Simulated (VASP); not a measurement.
PbO, 4 atoms in the cell. Symmetry: P4/nmm, No. 129, tetragonal system. The conventional cell has a = 3.980 Å, b = 3.980 Å, c = 5.210 Å, α = 90.00°, β = 90.00°, γ = 90.00°. Pb (site symmetry 4mm) has 4 O at 2.32 Å within 3.1 Å. Within 3.1 Å of O (site symmetry -4m2) lie 4 Pb at 2.32 Å and 4 O at 2.81 Å.  This cell differs from its parent crystal: uniaxial z strain +4.2%.

- Program: VASP 6.6.1
- Task: single point
- Functional: r2SCAN
- Potentials or basis: VASP PAW PBE potentials, release 64 (Pb_d, O)
- Cutoff: 520 eV
- k mesh: 6 × 6 × 6
- Occupations: gaussian, width 0.01 eV
- Spin: no spin polarisation
- Dipole correction: no
- Further INCAR settings: ALGO = Normal; EDIFF = 1e-07; NBANDS = 28

Potentials or basis: VASP PAW PBE potentials, release 64 (Pb_d, O).

Run with:

```sh
$ cat potpaw_PBE.64/Pb_d/POTCAR potpaw_PBE.64/O/POTCAR > POTCAR
$ cp INCAR.step1 INCAR
$ mpirun -np 1 vasp_std > vasp.out
$ cp INCAR.step2 INCAR
$ mpirun -np 1 vasp_std > vasp.out
```

Hardware: 1 thread of Intel(R) Xeon(R) Platinum 8259CL CPU @ 2.50GHz (Skylake/Cascade Lake), on a shared host.

Task: How long does it take, and how much memory?

Result: It took 6.1 min on 1 thread of Intel(R) Xeon(R) Platinum 8259CL CPU @ 2.50GHz (Skylake/Cascade Lake), with other jobs on the host, peak memory 0.24 GiB. Counts: k points 40.
